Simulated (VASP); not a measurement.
A run of VASP 6.6.1:

POSCAR

```
SnSe
1.0
   11.5104048375      0.0000000000      0.0000000000
    0.0000000000      4.1732909913      0.0000000000
    0.0000000000      0.0000000000      4.3176701001
Sn Se
4 4
Direct
    0.6203096913      0.7500000000      0.4130631959
    0.8796903087      0.2500000000      0.9130631959
    0.3796903087      0.2500000000      0.5869368041
    0.1203096913      0.7500000000      0.0869368041
    0.1427491434      0.2500000000      0.5220513665
    0.6427491434      0.2500000000      0.9779486335
    0.3572508566      0.7500000000      0.0220513665
    0.8572508566      0.7500000000      0.4779486335
```

The input INCAR.step1:

```
  ALGO = Normal
  EDIFF = 1E-4
  ENCUT = 600
  GGA = PE
  ISMEAR = -1
  KPAR = 4
  LASPH = True
  LCHARG = False
  LREAL = False
  LWAVE = True
  NELM = 80
  PREC = Accurate
  SIGMA = 0.03
```

Contents of INCAR.step2:

```
  ALGO = Normal
  BPARAM = 11.95
  CPARAM = 0.0093
  EDIFF = 1E-6
  EDIFFG = -0.01
  ENCUT = 600
  IBRION = 2
  ISIF = 3
  ISMEAR = -1
  ISTART = 1
  IVDW_NL = 2
  KPAR = 4
  LASPH = True
  LCHARG = False
  LMIXTAU = True
  LREAL = False
  LUSE_VDW = True
  LWAVE = False
  METAGGA = R2SCAN
  NELM = 80
  NSW = 100
  PREC = Accurate
  SIGMA = 0.03
```

KPOINTS

```
k-points
0
Gamma
  2 6 6
```

Potentials or basis: VASP PAW PBE potentials, release 64 (Sn_d, Se).

Run with:

```sh
$ cat potpaw_PBE.64/Sn_d/POTCAR potpaw_PBE.64/Se/POTCAR > POTCAR
$ cp INCAR.step1 INCAR
$ mpirun -np 4 vasp_std > vasp.out
$ cp INCAR.step2 INCAR
$ mpirun -np 4 vasp_std > vasp.out
```

Hardware: 4 MPI ranks on Intel(R) Xeon(R) 6975P-C (Granite Rapids) (shared host).

**Question.** Estimate the wall time of this run.

**Answer.** Wall time 110 min on 4 MPI ranks on Intel(R) Xeon(R) 6975P-C (Granite Rapids), with other jobs on the host, peak memory 1 GiB a rank. Counts: k points 32, ion steps 36.
